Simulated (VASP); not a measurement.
# MgO (Fm-3m) in VASP: single point with PBE

Aim: the single point of MgO with PBE.

Program: VASP 6.6.1. These are calculated values, not measurements. Logs are shortened: lines on timing, memory, paths and dates and some standing lists are left out, and cuts for length are marked.

## 1. The cell of the first run

The structure is cubic, space group Fm-3m (No. 225). Conventional cell: a = 4.216 Å, b = 4.216 Å, c = 4.216 Å, α = 90.00°, β = 90.00°, γ = 90.00°. Within 2.8 Å of Mg (site symmetry m-3m) lie 6 O at 2.11 Å. O (site symmetry m-3m) has 6 Mg at 2.11 Å within 2.8 Å.

## 2. Single point, PBE

INCAR reads:

```
SYSTEM = MgO
PREC = Accurate ; ENCUT = 840
EDIFF = 1E-6 ; ISMEAR = 0
SIGMA = 0.1 ; LREAL = .False.
LASPH = .True. ; NELM = 120
ALGO = Normal ; ISIF = 2
LWAVE = .False. ; LCHARG = .True.
GGA = PE ; LELF = .True.
LVHAR = .True. ; NBANDS = 15
GGA_COMPAT = .False.
```

KPOINTS reads:

```
regular mesh
0
Gamma
  9 9 9
  0 0 0
```

POSCAR reads:

```
MgO
1.0
    0.0000000000      2.1080000000      2.1080000000
    2.1080000000      0.0000000000      2.1080000000
    2.1080000000      2.1080000000      0.0000000000
Mg O
1 1
Direct
    0.0000000000      0.0000000000      0.0000000000
    0.5000000000      0.5000000000      0.5000000000
```

Potentials or basis: VASP PAW PBE potentials, release 64 (Mg_sv, O).

Launch:

```
> cat potpaw_PBE.64/Mg_sv/POTCAR potpaw_PBE.64/O/POTCAR > POTCAR
> mpirun -np 1 vasp_std > vasp.out
```

OUTCAR:

```text
SYSTEM = MgO
   PREC = Accurate
   ENCUT = 840
   EDIFF = 1E-6
   ISMEAR = 0
   LREAL = .False.
   LASPH = .True.
   NELM = 120
   ISIF = 2
   GGA = PE

 ion  position               nearest neighbor table
   1  0.000  0.000  0.000-   2 2.11   2 2.11   2 2.11   2 2.11   2 2.11   2 2.11
   2  0.500  0.500  0.500-   1 2.11   1 2.11   1 2.11   1 2.11   1 2.11   1 2.11

  LATTYP: Found a face centered cubic cell.
 ALAT       =     4.2160000000

  Lattice vectors:

 A1 = (   0.0000000000,   2.1080000000,   2.1080000000)
 A2 = (   2.1080000000,   0.0000000000,   2.1080000000)
 A3 = (   2.1080000000,   2.1080000000,   0.0000000000)

Analysis of symmetry for initial positions (statically):
=====================================================================
 Subroutine PRICEL returns:
 Original cell was already a primitive cell.

 Routine SETGRP: Setting up the symmetry group for a
 face centered cubic supercell.

 Subroutine GETGRP returns: Found 48 space group operations
 (whereof 48 operations were pure point group operations)
 out of a pool of 48 trial point group operations.

The static configuration has the point symmetry O_h .

Analysis of symmetry for dynamics (positions and initial velocities):
=====================================================================
 Subroutine PRICEL returns:
 Original cell was already a primitive cell.

 Routine SETGRP: Setting up the symmetry group for a
 face centered cubic supercell.

 Subroutine GETGRP returns: Found 48 space group operations
 (whereof 48 operations were pure point group operations)
 out of a pool of 48 trial point group operations.

The dynamic configuration has the point symmetry O_h .

 Subroutine INISYM returns: Found 48 space group operations
 (whereof 48 operations are pure point group operations),
 and found     1 'primitive' translations

----------------------------------------------------------------------------------------

                                     Primitive cell

  volume of cell :      18.7345

  direct lattice vectors                    reciprocal lattice vectors
     0.000000000  2.108000000  2.108000000    -0.237191651  0.237191651  0.237191651
     2.108000000  0.000000000  2.108000000     0.237191651 -0.237191651  0.237191651
     2.108000000  2.108000000  0.000000000     0.237191651  0.237191651 -0.237191651

  length of vectors
     2.981162189  2.981162189  2.981162189     0.410827990  0.410827990  0.410827990

  position of ions in fractional coordinates (direct lattice)
     0.000000000  0.000000000  0.000000000
     0.500000000  0.500000000  0.500000000

  ion indices of the primitive-cell ions
   primitive index   ion index
                 1           1
                 2           2

----------------------------------------------------------------------------------------

 KPOINTS: regular mesh

Automatic generation of k-mesh.
 Grid dimensions read from file:
 generate k-points for:    9    9    9

 Generating k-lattice:

  Cartesian coordinates                     Fractional coordinates (reciprocal lattice)
    -0.026354628  0.026354628  0.026354628     0.111111111  0.000000000  0.000000000
     0.026354628 -0.026354628  0.026354628     0.000000000  0.111111111  0.000000000
     0.026354628  0.026354628 -0.026354628     0.000000000  0.000000000  0.111111111

  Length of vectors
     0.045647554  0.045647554  0.045647554

  Shift w.r.t. Gamma in fractional coordinates (k-lattice)
     0.000000000  0.000000000  0.000000000

 Subroutine IBZKPT returns following result:
 ===========================================

 Found     35 irreducible k-points:

 Following reciprocal coordinates:
            Coordinates               Weight
  0.000000  0.000000  0.000000      1.000000
  0.111111  0.000000  0.000000      8.000000
  0.222222  0.000000  0.000000      8.000000
  0.333333  0.000000  0.000000      8.000000
  0.444444  0.000000  0.000000      8.000000
  0.111111  0.111111  0.000000      6.000000
[... 16 lines left out ...]
 -0.333333  0.333333  0.000000     12.000000
  0.444444  0.444444  0.000000      6.000000
 [... further k-points ...]
   k-points           NKPTS =     35   k-points in BZ     NKDIM =     35   number of bands    NBANDS=     15
   number of dos      NEDOS =    301   number of ions     NIONS =      2
   total plane-waves  NPLWV =  21952
   dimension x,y,z NGX =    28 NGY =   28 NGZ =   28
   dimension x,y,z NGXF=    56 NGYF=   56 NGZF=   56
   ions per type =               1   1
   NGX,Y,Z   is equivalent  to a cutoff of  15.61, 15.61, 15.61 a.u.
   NGXF,Y,Z  is equivalent  to a cutoff of  31.23, 31.23, 31.23 a.u.
 SYSTEM =  MgO
   PREC   = accura    normal or accurate (medium, high low for compatibility)
   ISTART =      0    job   : 0-new  1-cont  2-samecut
   ICHARG =      2    charge: 1-file 2-atom 10-const
   ISPIN  =      1    spin polarized calculation?
   LNONCOLLINEAR =      F non collinear calculations
   LSORBIT =      F    spin-orbit coupling
   LASPH  =      T    aspherical Exc in radial PAW
   ENCUT  =  840.0 eV  61.74 Ry    7.86 a.u.   7.05  7.05  7.05*2*pi/ulx,y,z
   NELM   =    120;   NELMIN=  2; NELMDL= -5     # of ELM steps
   EDIFF  = 0.1E-05   stopping-criterion for ELM
   LREAL  =      F    real-space projection
   EDIFFG = 0.1E-04   stopping-criterion for IOM
   NSW    =      0    number of steps for IOM
   IBRION =     -1    ionic relax: 0-MD 1-quasi-New 2-CG
   NFREE  =      0    steps in history (QN), initial steepest desc. (CG)
   ISIF   =      2    stress and relaxation
   ISYM   =      2    0-nonsym 1-usesym 2-fastsym
   POTIM  = 0.5000    time-step for ionic-motion
   TEBEG  =    0.0;   TEEND  =   0.0 temperature during run
   PSTRESS=    0.0 pullay stress
   NELECT =      16.0000    total number of electrons
   NUPDOWN=      -1.0000    fix difference up-down
   EMIN   =  10.00;   EMAX   =-10.00  energy-range for DOS
   EFERMI =   0.00;   METHOD = LEGACY
   ISMEAR =     0;   SIGMA  =   0.10  broadening in eV -4-tet -1-fermi 0-gaus
   EFERMI_NEDOS =   21; number of points for ismear=-14 and -15
   IALGO  =     38    algorithm
   IMIX   =      4    mixing-type and parameters
     AMIX     =   0.40;   BMIX     =  1.00
     AMIX_MAG =   1.60;   BMIX_MAG =  1.00
  volume/ion in A,a.u.               =       9.37        63.21
  Fermi-wavevector in a.u.,A,eV,Ry     =   1.553224  2.935169 32.824140  2.412506
  Thomas-Fermi vector in A             =   2.657486
   LORBIT       =      0    0 simple, 1 ext, 2 COOP (PROOUT), +10 PAW based schemes
   GGA     = PE    functional components
   LHFCALC =     F    Hartree Fock is set to
   AEXX    =    0.0000 exact exchange contribution
   IVDW    =     0    specifies the selected vdW correction
   LEPSILON=     F    determine dielectric tensor
   LRPA    =     F    only Hartree local field effects (RPA)
 non-spin polarized calculation
 Gauss-broadening in eV      SIGMA  =   0.10
  energy-cutoff  :      840.00
  volume of cell :       18.73
 maximum number of plane-waves:      1049
   NGX = 15   NGY = 15   NGZ = 15

 number of electron      15.9999995 magnetization

 Free energy of the ion-electron system (eV)
  ---------------------------------------------------
  ext. energy  EPLUGINS =         0.00000000
  ---------------------------------------------------
  free energy    TOTEN  =       -11.87645577 eV

  energy without entropy =      -11.87645577  energy(sigma->0) =      -11.87645577

 E-fermi :   3.3769     XC(G=0): -11.3770

 val. band max:        2.8952398051   @ k =   0.0000   0.0000   0.0000
 cond. band min:       7.6078759344   @ k =   0.0000   0.0000   0.0000
 fundamental gap:      4.7126361293
 Fermi energy:         3.3768567710

 k-point     1 :       0.0000    0.0000    0.0000
  band No.  band energies     occupation
      1     -69.3825      2.00000
      2     -36.1076      2.00000
      3     -36.1076      2.00000
      4     -36.1076      2.00000
      5     -14.3390      2.00000
      6       2.8952      2.00000
      7       2.8952      2.00000
      8       2.8952      2.00000
      9       7.6079      0.00000
     10      18.6853      0.00000
     11      18.6853      0.00000
     12      18.6853      0.00000
     13      22.5909      0.00000
     14      24.3687      0.00000
     15      24.3687      0.00000

 k-point     2 :       0.1111    0.0000    0.0000
  band No.  band energies     occupation
      1     -69.3813      2.00000
      2     -36.1176      2.00000
      3     -36.1085      2.00000
      4     -36.1085      2.00000
      5     -14.2061      2.00000
      6       2.1157      2.00000
      7       2.8129      2.00000
      8       2.8129      2.00000
      9       8.3595      0.00000
     10      17.2437      0.00000
     11      18.9755      0.00000
     12      18.9755      0.00000
     13      23.5381      0.00000
     14      23.5381      0.00000
     15      24.4883      0.00000

 k-point     3 :       0.2222    0.0000    0.0000
  band No.  band energies     occupation
      1     -69.3789      2.00000
      2     -36.1432      2.00000
      3     -36.1111      2.00000
      4     -36.1111      2.00000
      5     -13.8502      2.00000
      6       0.6226      2.00000
      7       2.6122      2.00000
      8       2.6122      2.00000
      9       9.6836      0.00000
     10      15.6886      0.00000
     11      19.4834      0.00000
     12      19.4834      0.00000
     13      22.9411      0.00000
     14      22.9411      0.00000
     15      25.0643      0.00000
[... 343 lines left out ...]
 k-point    23 :      -0.3333    0.3333    0.0000
  band No.  band energies     occupation
      1     -69.3718      2.00000
      2     -36.1634      2.00000
      3     -36.1590      2.00000
      4     -36.1249      2.00000
      5     -12.8262      2.00000
      6      -0.3091      2.00000
      7      -0.1396      2.00000
      8       1.9021      2.00000
      9      13.1878      0.00000
     10      15.0853      0.00000
     11      15.4027      0.00000
     12      20.6519      0.00000
     13      21.6966      0.00000
     14      26.0699      0.00000
     15      30.4114      0.00000

 k-point    24 :       0.4444    0.4444    0.0000
  band No.  band energies     occupation
      1     -69.3715      2.00000
      2     -36.1783      2.00000
      3     -36.1353      2.00000
      4     -36.1353      2.00000
      5     -12.8630      2.00000
      6      -1.0783      2.00000
      7       1.5931      2.00000
      8       1.5931      2.00000
      9      12.1190      0.00000
     10      12.8441      0.00000
     11      15.9841      0.00000
     12      21.7548      0.00000
     13      21.7548      0.00000
     14      28.4003      0.00000
     15      29.3590      0.00000

 [... further k-points ...]

------------------------ aborting loop because EDIFF is reached ----------------------------------------

  FORCE on cell =-STRESS in cart. coord.  units (eV):
  Direction    XX          YY          ZZ          XY          YZ          ZX
  --------------------------------------------------------------------------------------
  -------------------------------------------------------------------------------------
  Total        0.5044407      0.5044407      0.5044407      0.0000000     -0.0000000      0.0000000
  in kB       43.1398797     43.1398797     43.1398797      0.0000000     -0.0000000      0.0000000
  external PRESSURE =      43.1398797 kB  Pullay stress =       0.0000000 kB

 VOLUME and BASIS-vectors are now :
 -----------------------------------------------------------------------------
  energy-cutoff  :      840.00
  volume of cell :       18.73
      direct lattice vectors                 reciprocal lattice vectors
     0.000000000  2.108000000  2.108000000    -0.237191651  0.237191651  0.237191651
     2.108000000  0.000000000  2.108000000     0.237191651 -0.237191651  0.237191651
     2.108000000  2.108000000  0.000000000     0.237191651  0.237191651 -0.237191651

 POSITION                                       TOTAL-FORCE (eV/Angst)
 -----------------------------------------------------------------------------------
      0.00000      0.00000      0.00000        -0.000000      0.000000     -0.000000
      2.10800      2.10800      2.10800         0.000000     -0.000000      0.000000
 -----------------------------------------------------------------------------------
    total drift:                                0.000000      0.000000      0.000000

  FREE ENERGIE OF THE ION-ELECTRON SYSTEM (eV)
  ---------------------------------------------------
  free  energy   TOTEN  =       -11.8764557730 eV

  energy  without entropy=      -11.8764557730  energy(sigma->0) =      -11.87645577
```

Wall time 20 s (1 thread of Intel Xeon Platinum 8375C at 2.90GHz (Ice Lake), shared host); peak memory 0.16 GiB.

What came out:

| Item | Value |
| --- | --- |
| Free energy | -11.8765 eV |
| Pressure | 4.3 GPa |
| Band gap on the k mesh | 4.71 eV |

Caveat: the cell stands under pressure.
